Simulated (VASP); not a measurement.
# Pt in VASP: single point with PBE

Aim: the single point of Pt with PBE.

Everything below comes from runs of VASP 6.6.1. Logs are shortened: lines on timing, memory, paths and dates and some standing lists are left out, and cuts for length are marked.

## Step 1: The cell of the first run

The cell holds a slab with vacuum, 1 atom: a = 4.860 Å, b = 4.860 Å, c = 24.528 Å, α = 90.00°, β = 90.00°, γ = 109.47°.

## Step 2: Single point, PBE, collinear spin

Input file INCAR:

```
SYSTEM = Pt
PREC = Accurate
ENCUT = 400
EDIFF = 1E-6
ISMEAR = 0
SIGMA = 0.1
LREAL = .False.
LASPH = .True.
NELM = 200
ALGO = Normal
ISIF = 2
LWAVE = .False.
LCHARG = .False.
ISPIN = 2
MAGMOM = 2
LORBIT = 11
LMAXMIX = 4
LDIPOL = .True.
IDIPOL = 3
DIPOL = 0.5 0.5 0.638
GGA = PE
NBANDS = 15
GGA_COMPAT = .False.
NELMDL = -8
```

Input file KPOINTS:

```
Automatic mesh
0
Gamma
  6 6 1
  0 0 0
```

Input file POSCAR:

```
Pt
1.0
    4.8601345700      0.0000000000      0.0000000000
   -1.6200448600      4.5821788100      0.0000000000
    0.0000000000      0.0000000000     24.5282834651
Pt
1
Direct
    0.0000000000      0.0000000000      0.6383956828
```

Potentials or basis: VASP PAW PBE potentials, release 64 (Pt).

The run is started by

```sh
cat potpaw_PBE.64/Pt/POTCAR > POTCAR
mpirun -np 1 vasp_std > vasp.out
```

OUTCAR:

```text
SYSTEM = Pt
   PREC = Accurate
   ENCUT = 400
   EDIFF = 1E-6
   ISMEAR = 0
   LREAL = .False.
   LASPH = .True.
   NELM = 200
   ISIF = 2
   ISPIN = 2
   LORBIT = 11
   GGA = PE
   NELMDL = -8

 ion  position               nearest neighbor table
   1  0.000  0.000  0.638-

  LATTYP: Found a base centered orthorhombic cell.
 ALAT       =     5.6119999978
 B/A-ratio  =     1.4142135640
 C/A-ratio  =     4.3706848672

  Lattice vectors:

 A1 = (   4.8601345700,   0.0000000000,   0.0000000000)
 A2 = (  -1.6200448600,   4.5821788100,   0.0000000000)
 A3 = (   0.0000000000,   0.0000000000,  24.5282834651)

Analysis of symmetry for initial positions (statically):
=====================================================================
 Subroutine PRICEL returns:
 Original cell was already a primitive cell.

 Routine SETGRP: Setting up the symmetry group for a
 base centered orthorhombic supercell.

 Subroutine GETGRP returns: Found  8 space group operations
 (whereof  4 operations were pure point group operations)
 out of a pool of  8 trial point group operations.

The static configuration has the point symmetry C_2v.
 The point group associated with its full space group is D_2h.

Analysis of symmetry for dynamics (positions and initial velocities):
=====================================================================
 Subroutine PRICEL returns:
 Original cell was already a primitive cell.

 Routine SETGRP: Setting up the symmetry group for a
 base centered orthorhombic supercell.

 Subroutine GETGRP returns: Found  8 space group operations
 (whereof  4 operations were pure point group operations)
 out of a pool of  8 trial point group operations.

The dynamic configuration has the point symmetry C_2v.
 The point group associated with its full space group is D_2h.

Analysis of structural, dynamic, and magnetic symmetry:
=====================================================================
 Subroutine PRICEL returns:
 Original cell was already a primitive cell.

 Routine SETGRP: Setting up the symmetry group for a
 base centered orthorhombic supercell.

 Subroutine GETGRP returns: Found  8 space group operations
 (whereof  4 operations were pure point group operations)
 out of a pool of  8 trial point group operations.

The overall configuration has the point symmetry C_2v.
 The point group associated with its full space group is D_2h.

 Subroutine INISYM returns: Found  8 space group operations
 (whereof  4 operations are pure point group operations),
 and found     1 'primitive' translations

----------------------------------------------------------------------------------------

                                     Primitive cell

  volume of cell :     546.2450

  direct lattice vectors                    reciprocal lattice vectors
     4.860134570  0.000000000  0.000000000     0.205755620  0.072745597  0.000000000
    -1.620044860  4.582178810  0.000000000     0.000000000  0.218236791  0.000000000
     0.000000000  0.000000000 24.528283465     0.000000000  0.000000000  0.040769261

  length of vectors
     4.860134570  4.860134566 24.528283465     0.218236791  0.218236791  0.040769261

  position of ions in fractional coordinates (direct lattice)
     0.000000000  0.000000000  0.638395683

  ion indices of the primitive-cell ions
   primitive index   ion index
                 1           1

----------------------------------------------------------------------------------------

 KPOINTS: Automatic mesh

Automatic generation of k-mesh.
 Grid dimensions read from file:
 generate k-points for:    6    6    1

 Generating k-lattice:

  Cartesian coordinates                     Fractional coordinates (reciprocal lattice)
     0.034292603  0.012124266  0.000000000     0.166666667  0.000000000  0.000000000
     0.000000000  0.036372799  0.000000000     0.000000000  0.166666667  0.000000000
     0.000000000  0.000000000  0.040769261     0.000000000  0.000000000  1.000000000

  Length of vectors
     0.036372798  0.036372799  0.040769261

  Shift w.r.t. Gamma in fractional coordinates (k-lattice)
     0.000000000  0.000000000  0.000000000

 Subroutine IBZKPT returns following result:
 ===========================================

 Found     13 irreducible k-points:

 Following reciprocal coordinates:
[... 27 lines left out ...]
   LNONCOLLINEAR =      F non collinear calculations
   LSORBIT =      F    spin-orbit coupling
   LASPH  =      T    aspherical Exc in radial PAW
   ENCUT  =  400.0 eV  29.40 Ry    5.42 a.u.   7.93  7.93 40.00*2*pi/ulx,y,z
   NELM   =    200;   NELMIN=  2; NELMDL= -8     # of ELM steps
   EDIFF  = 0.1E-05   stopping-criterion for ELM
   LREAL  =      F    real-space projection
   EDIFFG = 0.1E-04   stopping-criterion for IOM
   NSW    =      0    number of steps for IOM
   IBRION =     -1    ionic relax: 0-MD 1-quasi-New 2-CG
   NFREE  =      0    steps in history (QN), initial steepest desc. (CG)
   ISIF   =      2    stress and relaxation
   ISYM   =      2    0-nonsym 1-usesym 2-fastsym
   POTIM  = 0.5000    time-step for ionic-motion
   TEBEG  =    0.0;   TEEND  =   0.0 temperature during run
   PSTRESS=    0.0 pullay stress
   NELECT =      10.0000    total number of electrons
   NUPDOWN=      -1.0000    fix difference up-down
   EMIN   =  10.00;   EMAX   =-10.00  energy-range for DOS
   EFERMI =   0.00;   METHOD = LEGACY
   ISMEAR =     0;   SIGMA  =   0.10  broadening in eV -4-tet -1-fermi 0-gaus
   EFERMI_NEDOS =   21; number of points for ismear=-14 and -15
   IALGO  =     38    algorithm
   IMIX   =      4    mixing-type and parameters
     AMIX     =   0.40;   BMIX     =  1.00
     AMIX_MAG =   1.60;   BMIX_MAG =  1.00
  volume/ion in A,a.u.               =     546.25      3686.24
  Fermi-wavevector in a.u.,A,eV,Ry     =   0.431465  0.815351  2.532890  0.186162
  Thomas-Fermi vector in A             =   1.400641
   LORBIT       =     11    0 simple, 1 ext, 2 COOP (PROOUT), +10 PAW based schemes
   GGA     = PE    functional components
   LHFCALC =     F    Hartree Fock is set to
   AEXX    =    0.0000 exact exchange contribution
   IVDW    =     0    specifies the selected vdW correction
   LEPSILON=     F    determine dielectric tensor
   LRPA    =     F    only Hartree local field effects (RPA)
 spin polarized calculation
 Gauss-broadening in eV      SIGMA  =   0.10
  energy-cutoff  :      400.00
  volume of cell :      546.25
 maximum number of plane-waves:      9946
   NGX = 15   NGY = 15   NGZ = 79

 number of electron      10.0000000 magnetization       2.0000000

 dipolmoment           0.000000      0.000000      0.000005 electrons x Angstroem

 number of electron       9.9999998 magnetization       1.7972443

 dipolmoment           0.000000      0.000000     -0.000002 electrons x Angstroem

 Free energy of the ion-electron system (eV)
  ---------------------------------------------------
  ext. energy  EPLUGINS =         0.00000000
  ---------------------------------------------------
  free energy    TOTEN  =        -0.64936116 eV

  energy without entropy =       -0.56011824  energy(sigma->0) =       -0.60473970

 E-fermi :  -5.2070     XC(G=0):  -1.0987

 val. band max:       -5.2187103627   @ k =   0.5000  -0.0000   0.0000
 cond. band min:      -5.2016542819   @ k =   0.5000   0.3333   0.0000
 fundamental gap:      0.0170560808
 Fermi energy:        -5.2069725910

 spin component 1

 k-point     1 :       0.0000    0.0000    0.0000
  band No.  band energies     occupation
      1      -6.2214      1.00000
      2      -6.1397      1.00000
      3      -6.1241      1.00000
      4      -6.1002      1.00000
      5      -6.0903      1.00000
      6      -6.0434      1.00000
      7      -1.4049      0.00000
      8       0.2578      0.00000
      9       0.6333      0.00000
     10       0.7240      0.00000
     11       1.6116      0.00000
     12       1.6808      0.00000
     13       1.7475      0.00000
     14       2.1956      0.00000
[... 202 lines left out ...]
      1      -6.1744      1.00000
      2      -6.1728      1.00000
      3      -6.1687      1.00000
      4      -6.0962      1.00000
      5      -5.9412      1.00000
      6      -5.0861      0.04371
      7      -1.4234      0.00000
      8       0.1093      0.00000
      9       0.1320      0.00000
     10       2.1094      0.00000
     11       2.2627      0.00000
     12       2.7180      0.00000
     13       2.8322      0.00000
     14       2.9931      0.00000
     15       3.0779      0.00000
 Fermi energy:        -5.2069725910

 spin component 2

 k-point     1 :       0.0000    0.0000    0.0000
  band No.  band energies     occupation
      1      -5.5178      0.99999
      2      -5.3812      0.99313
      3      -5.2454      0.70645
      4      -5.2401      0.68048
      5      -5.2218      0.58317
      6      -5.1779      0.34030
      7      -0.8765      0.00000
      8       0.4079      0.00000
      9       0.7941      0.00000
     10       0.8047      0.00000
     11       1.8486      0.00000
     12       1.8906      0.00000
     13       2.3909      0.00000
     14       2.8649      0.00000
[... 203 lines left out ...]
      2      -5.3013      0.90901
      3      -5.2714      0.81885
      4      -5.2685      0.80770
      5      -5.1887      0.39783
      6      -4.2197      0.00000
      7      -0.9487      0.00000
      8       0.7546      0.00000
      9       0.8393      0.00000
     10       2.3946      0.00000
     11       2.5593      0.00000
     12       2.8250      0.00000
     13       2.9403      0.00000
     14       3.1120      0.00000
     15       3.2350      0.00000

------------------------ aborting loop because EDIFF is reached ----------------------------------------

 vacuum level on the upper side and lower side of the slab       (xc-potential included)        -0.122        -0.123

  FORCE on cell =-STRESS in cart. coord.  units (eV):
  Direction    XX          YY          ZZ          XY          YZ          ZX
  --------------------------------------------------------------------------------------
  -------------------------------------------------------------------------------------
  Total       -0.5852792     -0.4940428     -0.0161961      0.1290278      0.0000000      0.0000000
  in kB       -1.7166675     -1.4490643     -0.0475042      0.3784482      0.0000000      0.0000000
  external PRESSURE =      -1.0710787 kB  Pullay stress =       0.0000000 kB

 VOLUME and BASIS-vectors are now :
 -----------------------------------------------------------------------------
  energy-cutoff  :      400.00
  volume of cell :      546.25
      direct lattice vectors                 reciprocal lattice vectors
     4.860134570  0.000000000  0.000000000     0.205755620  0.072745597  0.000000000
    -1.620044860  4.582178810  0.000000000     0.000000000  0.218236791  0.000000000
     0.000000000  0.000000000 24.528283465     0.000000000  0.000000000  0.040769261

 POSITION                                       TOTAL-FORCE (eV/Angst)
 -----------------------------------------------------------------------------------
      0.00000      0.00000     15.65875         0.000000      0.000000     -0.000000
 -----------------------------------------------------------------------------------
    total drift:                                0.000000      0.000000     -0.000002

  FREE ENERGIE OF THE ION-ELECTRON SYSTEM (eV)
  ---------------------------------------------------
  free  energy   TOTEN  =        -0.6493611573 eV

  energy  without entropy=       -0.5601182440  energy(sigma->0) =       -0.60473970

 vacuum level on the upper side and lower side of the slab         0.319         0.319

 total charge

# of ion       s       p       d       tot
------------------------------------------
    1        0.502   0.002   8.140   8.644

 magnetization (x)

# of ion       s       p       d       tot
------------------------------------------
    1        0.413   0.001   0.928   1.342
```

It took 9.1 min on 1 thread of Intel Xeon 8481C, shared host; peak memory 0.56 GiB.

Results:

- Free energy: -0.6494 eV
- Net moment: 1.80 μB per cell
- Site moments: Pt +1.34 μB
- Valence electrons inside the program's atomic spheres: Pt 8.64

Caveat: spin-orbit coupling is left out, which moves the levels of the heavy elements.
